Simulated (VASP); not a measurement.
# PtSe2 in VASP: single point with PBEsol+D3(BJ)

Aim: the single point of PtSe2 with PBEsol+D3(BJ).

Program: VASP 6.6.1. These are calculated values, not measurements. Logs are shortened: lines on timing, memory, paths and dates and some standing lists are left out, and cuts for length are marked.

### Step 1. The cell of the first run

The cell holds a sheet with vacuum, 3 atoms: a = 3.667 Å, b = 3.667 Å, c = 29.040 Å, α = 90.00°, β = 90.00°, γ = 120.00°.

### Step 2. Single point, PBEsol+D3(BJ)

Contents of INCAR:

```
SYSTEM = PtSe2
ALGO = Normal
DIPOL = 0.5 0.5 0.286
EDIFF = 1E-6
ENCUT = 400
GGA = PS
GGA_COMPAT = .False.
IDIPOL = 3
ISIF = 2
ISMEAR = 0
IVDW = 12
LASPH = .True.
LCHARG = .False.
LDIPOL = .True.
LREAL = .False.
LWAVE = .False.
NBANDS = 18
NELM = 120
NELMDL = -8
PREC = Accurate
SIGMA = 0.03
```

Contents of KPOINTS:

```
k-points
0
Gamma
  12 12 1
  0 0 0
```

Contents of POSCAR:

```
PtSe2
1.0
    3.6665793862      0.0000000000      0.0000000000
   -1.8332896931      3.1753508935      0.0000000000
    0.0000000000      0.0000000000     29.0400000030
Se Pt
2 1
Direct
    0.3333333333      0.6666666667      0.2409842879
    0.6666666667      0.3333333333      0.3313297617
    0.0000000000      0.0000000000      0.2861570248
```

Potentials or basis: VASP PAW PBE potentials, release 64 (Se, Pt).

On the command line:

```bash
cat potpaw_PBE.64/Se/POTCAR potpaw_PBE.64/Pt/POTCAR > POTCAR
mpirun -np 1 vasp_std > vasp.out
```

OUTCAR:

```text
SYSTEM = PtSe2
   EDIFF = 1E-6
   ENCUT = 400
   GGA = PS
   ISIF = 2
   ISMEAR = 0
   IVDW = 12
   LASPH = .True.
   LREAL = .False.
   NELM = 120
   NELMDL = -8
   PREC = Accurate
 IVDW          = 12

 ion  position               nearest neighbor table
   1  0.333  0.667  0.241-   3 2.49   3 2.49   3 2.49
   2  0.667  0.333  0.331-   3 2.49   3 2.49   3 2.49
   3  0.000  0.000  0.286-   1 2.49   2 2.49   2 2.49   1 2.49   2 2.49   1 2.49

  LATTYP: Found a hexagonal cell.
 ALAT       =     3.6665793862
 C/A-ratio  =     7.9201885311

  Lattice vectors:

 A1 = (   3.6665793862,   0.0000000000,   0.0000000000)
 A2 = (  -1.8332896931,   3.1753508935,   0.0000000000)
 A3 = (   0.0000000000,   0.0000000000,  29.0400000030)

Analysis of symmetry for initial positions (statically):
=====================================================================
 Subroutine PRICEL returns:
 Original cell was already a primitive cell.

 Routine SETGRP: Setting up the symmetry group for a
 hexagonal supercell.

 Subroutine GETGRP returns: Found 12 space group operations
 (whereof  6 operations were pure point group operations)
 out of a pool of 24 trial point group operations.

The static configuration has the point symmetry C_3v.
 The point group associated with its full space group is D_3d.

Analysis of symmetry for dynamics (positions and initial velocities):
=====================================================================
 Subroutine PRICEL returns:
 Original cell was already a primitive cell.

 Routine SETGRP: Setting up the symmetry group for a
 hexagonal supercell.

 Subroutine GETGRP returns: Found 12 space group operations
 (whereof  6 operations were pure point group operations)
 out of a pool of 24 trial point group operations.

The dynamic configuration has the point symmetry C_3v.
 The point group associated with its full space group is D_3d.

 Subroutine INISYM returns: Found 12 space group operations
 (whereof  6 operations are pure point group operations),
 and found     1 'primitive' translations

----------------------------------------------------------------------------------------

                                     Primitive cell

  volume of cell :     338.1033

  direct lattice vectors                    reciprocal lattice vectors
     3.666579386  0.000000000  0.000000000     0.272733765  0.157462913  0.000000000
    -1.833289693  3.175350894  0.000000000     0.000000000  0.314925825  0.000000000
     0.000000000  0.000000000 29.040000003     0.000000000  0.000000000  0.034435262

  length of vectors
     3.666579386  3.666579386 29.040000003     0.314925825  0.314925825  0.034435262

  position of ions in fractional coordinates (direct lattice)
     0.333333333  0.666666667  0.240984288
     0.666666667  0.333333333  0.331329762
     0.000000000  0.000000000  0.286157025

  ion indices of the primitive-cell ions
   primitive index   ion index
                 1           1
                 2           2
                 3           3

----------------------------------------------------------------------------------------

 KPOINTS: k-points

Automatic generation of k-mesh.
 Grid dimensions read from file:
 generate k-points for:   12   12    1

 Generating k-lattice:

  Cartesian coordinates                     Fractional coordinates (reciprocal lattice)
     0.022727814  0.013121909  0.000000000     0.083333333  0.000000000  0.000000000
     0.000000000  0.026243819  0.000000000     0.000000000  0.083333333  0.000000000
     0.000000000  0.000000000  0.034435262     0.000000000  0.000000000  1.000000000

  Length of vectors
     0.026243819  0.026243819  0.034435262

  Shift w.r.t. Gamma in fractional coordinates (k-lattice)
     0.000000000  0.000000000  0.000000000

 Subroutine IBZKPT returns following result:
 ===========================================

 Found     19 irreducible k-points:

 Following reciprocal coordinates:
            Coordinates               Weight
  0.000000  0.000000  0.000000      1.000000
  0.083333  0.000000  0.000000      6.000000
  0.166667  0.000000  0.000000      6.000000
  0.250000  0.000000  0.000000      6.000000
  0.333333  0.000000  0.000000      6.000000
  0.416667  0.000000  0.000000      6.000000
[... 11 lines left out ...]
  0.333333  0.250000  0.000000     12.000000
  0.333333  0.333333  0.000000      2.000000
   k-points           NKPTS =     19   k-points in BZ     NKDIM =     19   number of bands    NBANDS=     18
   number of dos      NEDOS =    301   number of ions     NIONS =      3
   total plane-waves  NPLWV = 110592
   dimension x,y,z NGX =    24 NGY =   24 NGZ =  192
   dimension x,y,z NGXF=    48 NGYF=   48 NGZF=  384
   ions per type =               2   1
   NGX,Y,Z   is equivalent  to a cutoff of  10.88, 10.88, 10.99 a.u.
   NGXF,Y,Z  is equivalent  to a cutoff of  21.76, 21.76, 21.98 a.u.
 SYSTEM =  PtSe2
   PREC   = accura    normal or accurate (medium, high low for compatibility)
   ISTART =      0    job   : 0-new  1-cont  2-samecut
   ICHARG =      2    charge: 1-file 2-atom 10-const
   ISPIN  =      1    spin polarized calculation?
   LNONCOLLINEAR =      F non collinear calculations
   LSORBIT =      F    spin-orbit coupling
   LASPH  =      T    aspherical Exc in radial PAW
   ENCUT  =  400.0 eV  29.40 Ry    5.42 a.u.   5.98  5.98 47.36*2*pi/ulx,y,z
   NELM   =    120;   NELMIN=  2; NELMDL= -8     # of ELM steps
   EDIFF  = 0.1E-05   stopping-criterion for ELM
   LREAL  =      F    real-space projection
   EDIFFG = 0.1E-04   stopping-criterion for IOM
   NSW    =      0    number of steps for IOM
   IBRION =     -1    ionic relax: 0-MD 1-quasi-New 2-CG
   NFREE  =      0    steps in history (QN), initial steepest desc. (CG)
   ISIF   =      2    stress and relaxation
   ISYM   =      2    0-nonsym 1-usesym 2-fastsym
   POTIM  = 0.5000    time-step for ionic-motion
   TEBEG  =    0.0;   TEEND  =   0.0 temperature during run
   PSTRESS=    0.0 pullay stress
   NELECT =      22.0000    total number of electrons
   NUPDOWN=      -1.0000    fix difference up-down
   EMIN   =  10.00;   EMAX   =-10.00  energy-range for DOS
   EFERMI =   0.00;   METHOD = LEGACY
   ISMEAR =     0;   SIGMA  =   0.03  broadening in eV -4-tet -1-fermi 0-gaus
   EFERMI_NEDOS =   21; number of points for ismear=-14 and -15
   IALGO  =     38    algorithm
   IMIX   =      4    mixing-type and parameters
     AMIX     =   0.40;   BMIX     =  1.00
     AMIX_MAG =   1.60;   BMIX_MAG =  1.00
  volume/ion in A,a.u.               =     112.70       760.54
  Fermi-wavevector in a.u.,A,eV,Ry     =   0.658465  1.244318  5.899159  0.433576
  Thomas-Fermi vector in A             =   1.730295
   LORBIT       =      0    0 simple, 1 ext, 2 COOP (PROOUT), +10 PAW based schemes
   GGA     = PS    functional components
   LHFCALC =     F    Hartree Fock is set to
   AEXX    =    0.0000 exact exchange contribution
   IVDW    =    12    specifies the selected vdW correction
   LEPSILON=     F    determine dielectric tensor
   LRPA    =     F    only Hartree local field effects (RPA)
 non-spin polarized calculation
 Gauss-broadening in eV      SIGMA  =   0.03
  energy-cutoff  :      400.00
  volume of cell :      338.10
 maximum number of plane-waves:      6246
 NGX is ok and might be reduce to    24

 dipolmoment           0.000000      0.000000     -0.000002 electrons x Angstroem

 number of electron      22.0000000 magnetization

 dipolmoment           0.000000      0.000000      0.000009 electrons x Angstroem

 Free energy of the ion-electron system (eV)
  ---------------------------------------------------
  ext. energy  EPLUGINS =         0.00000000
  ---------------------------------------------------
  free energy    TOTEN  =       -15.77442486 eV

  energy without entropy =      -15.77442486  energy(sigma->0) =      -15.77442486

 E-fermi :  -3.4863     XC(G=0):  -2.3851

 val. band max:       -3.6701457362   @ k =   0.0833   0.0000   0.0000
 cond. band min:      -2.2918638895   @ k =   0.2500   0.0000   0.0000
 fundamental gap:      1.3782818467
 Fermi energy:        -3.4862964163

 k-point     1 :       0.0000    0.0000    0.0000
  band No.  band energies     occupation
      1     -17.9893      2.00000
      2     -16.0779      2.00000
      3      -9.0575      2.00000
      4      -9.0193      2.00000
      5      -9.0193      2.00000
      6      -6.7154      2.00000
[... 10 lines left out ...]
     17       1.9706      0.00000
     18       2.4598      0.00000

 k-point     2 :       0.0833    0.0000    0.0000
  band No.  band energies     occupation
      1     -17.9090      2.00000
      2     -16.0823      2.00000
      3      -9.0397      2.00000
      4      -8.9765      2.00000
      5      -8.9721      2.00000
      6      -6.8254      2.00000
[... 10 lines left out ...]
     17       2.2535      0.00000
     18       2.6106      0.00000

 k-point     3 :       0.1667    0.0000    0.0000
  band No.  band energies     occupation
      1     -17.6780      2.00000
      2     -16.0957      2.00000
      3      -9.0671      2.00000
      4      -8.8474      2.00000
      5      -8.7501      2.00000
      6      -7.2240      2.00000
[... 10 lines left out ...]
     17       2.6356      0.00000
     18       2.7568      0.00000

 k-point     4 :       0.2500    0.0000    0.0000
  band No.  band energies     occupation
      1     -17.3285      2.00000
      2     -16.1176      2.00000
      3      -9.0743      2.00000
      4      -8.6999      2.00000
      5      -8.4809      2.00000
      6      -7.8279      2.00000
[... 270 lines left out ...]
      4      -8.8027      2.00000
      5      -8.3002      2.00000
      6      -7.5768      2.00000
[... 10 lines left out ...]
     17       4.8181      0.00000
     18       4.8521      0.00000

 k-point    18 :       0.3333    0.2500    0.0000
  band No.  band energies     occupation
      1     -16.2640      2.00000
      2     -16.1868      2.00000
      3      -9.4676      2.00000
      4      -8.8277      2.00000
      5      -8.4245      2.00000
      6      -7.4030      2.00000
[... 10 lines left out ...]
     17       5.0995      0.00000
     18       5.4862      0.00000

 k-point    19 :       0.3333    0.3333    0.0000
  band No.  band energies     occupation
      1     -16.1913      2.00000
      2     -16.1913      2.00000
      3      -9.2023      2.00000
      4      -8.8533      2.00000
      5      -8.8533      2.00000
      6      -7.2969      2.00000
[... 10 lines left out ...]
     17       5.1691      0.00000
     18       5.4435      0.00000

------------------------ aborting loop because EDIFF is reached ----------------------------------------

 vacuum level on the upper side and lower side of the slab       (xc-potential included)        -0.007        -0.008

 Edisp (eV)   -0.71181

 E8    (eV) :    -0.4818

  FORCE on cell =-STRESS in cart. coord.  units (eV):
  Direction    XX          YY          ZZ          XY          YZ          ZX
  --------------------------------------------------------------------------------------
  -------------------------------------------------------------------------------------
  Total       0.01292     0.01292     0.00540    -0.00000     0.00000    -0.00000
  in kB       0.06122     0.06122     0.02559    -0.00000     0.00000    -0.00000
  external pressure =        0.05 kB  Pullay stress =        0.00 kB

 VOLUME and BASIS-vectors are now :
 -----------------------------------------------------------------------------
  energy-cutoff  :      400.00
  volume of cell :      338.10
      direct lattice vectors                 reciprocal lattice vectors
     3.666579386  0.000000000  0.000000000     0.272733765  0.157462913  0.000000000
    -1.833289693  3.175350894  0.000000000     0.000000000  0.314925825  0.000000000
     0.000000000  0.000000000 29.040000003     0.000000000  0.000000000  0.034435262

 POSITION                                       TOTAL-FORCE (eV/Angst)
 -----------------------------------------------------------------------------------
     -0.00000      2.11690      6.99818        -0.000000     -0.000000     -0.013129
      1.83329      1.05845      9.62182         0.000000      0.000000      0.013129
      0.00000      0.00000      8.31000         0.000000     -0.000000      0.000000
 -----------------------------------------------------------------------------------
    total drift:                               -0.000000     -0.000000      0.000071

  FREE ENERGIE OF THE ION-ELECTRON SYSTEM (eV)
  ---------------------------------------------------
  free  energy   TOTEN  =       -16.4862299474 eV

  energy  without entropy=      -16.4862299474  energy(sigma->0) =      -16.48622995

 vacuum level on the upper side and lower side of the slab         1.980         1.980
```

Wall time 2.2 min (1 thread of Intel Xeon 8481C, shared host); peak memory 0.34 GiB.

Results:

| Quantity | Value |
| --- | --- |
| Free energy | -16.4862 eV |
| Largest force | 0.013 eV/Å |
| Band gap on the k mesh | 1.38 eV (least direct gap 1.70 eV) |
| Dispersion energy per atom | -0.237 eV |

Forces on the atoms (eV/Å):
```
Se   0.000  0.000 -0.013
Se   0.000  0.000  0.013
Pt   0.000  0.000  0.000
```

Caveat: the PAW data sets were made with another functional, which shifts forces and pressure a little; spin-orbit coupling is left out, which moves the levels of the heavy elements.
